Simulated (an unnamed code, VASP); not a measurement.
# HfO2: VASP beside the unnamed code

```
Hf O
1.0
     5.24651    0.00000    0.00000
     0.00000    5.03037    0.00000
     0.00000    0.00000    5.05930
Hf O
4 8
Direct
  0.03251 0.26702 0.24109
  0.46749 0.26702 0.74109
  0.53251 0.73298 0.24109
  0.96749 0.73298 0.74109
  0.36703 0.07001 0.38077
  0.13297 0.07001 0.88077
  0.73217 0.46109 0.49114
  0.76783 0.46109 0.99114
  0.26783 0.53891 0.99114
  0.23217 0.53891 0.49114
  0.86703 0.92999 0.38077
  0.63297 0.92999 0.88077
```

Alike in both runs: task single point; functional r2SCAN; k mesh 4 × 4 × 4; no spin polarisation.

```csv
,VASP,unnamed code
version,VASP 6.6.1,unnamed code
potentials or method,"VASP PAW PBE potentials, release 64 (Hf_pv, O)","plane waves, PAW"
plane-wave cutoff (eV),520,500
occupations,"gaussian, width 0.01 eV",fixed
valence electrons in the cell,88,152
```

The unnamed code gave:

| Quantity | Value |
| --- | --- |
| gap on the k mesh at the Fermi level (eV) | 4.99 |
| pressure (GPa) | 0.0 |
| traceless stress, the component that is largest in VASP (GPa) | 0.00 |
| rms of the force components (eV/Å) | 0.001 |

Problem. Estimate VASP's values.

Solution. gap on the k mesh at the Fermi level (eV): 4.94; pressure (GPa): -3.5; traceless stress, the component that is largest in VASP (GPa): 0.10; rms of the force components (eV/Å): 0.030.

VASP's potentials were made for PBE, not for r2SCAN. Atom by atom the forces differ by 0.030 eV/Å (rms over components). VASP's potentials hold 88 valence electrons a cell and the unnamed code's 152, so a difference there can come from the potentials and not from the codes.

Neither program's run includes spin-orbit coupling.

Time and hardware:

|  | VASP | unnamed code |
| --- | --- | --- |
| wall time | not given | 35 s |
| run on | 1 core | 2 threads |
| processor | AMD EPYC 9R45 (Zen 5) | Arm Neoverse V1 |
| launch command | `mpirun -np 1 vasp_std > vasp.out` | `dft run input.yaml --threads 2 --pin off --max-ram 3686MiB --backend cpu --events-out ev --progress --plain --runs-dir out` |

Each run was timed once on a shared host, so it is rough. A run may also have computed things that aren't shown. The unnamed code was a development build. These times show the scale of the cost.
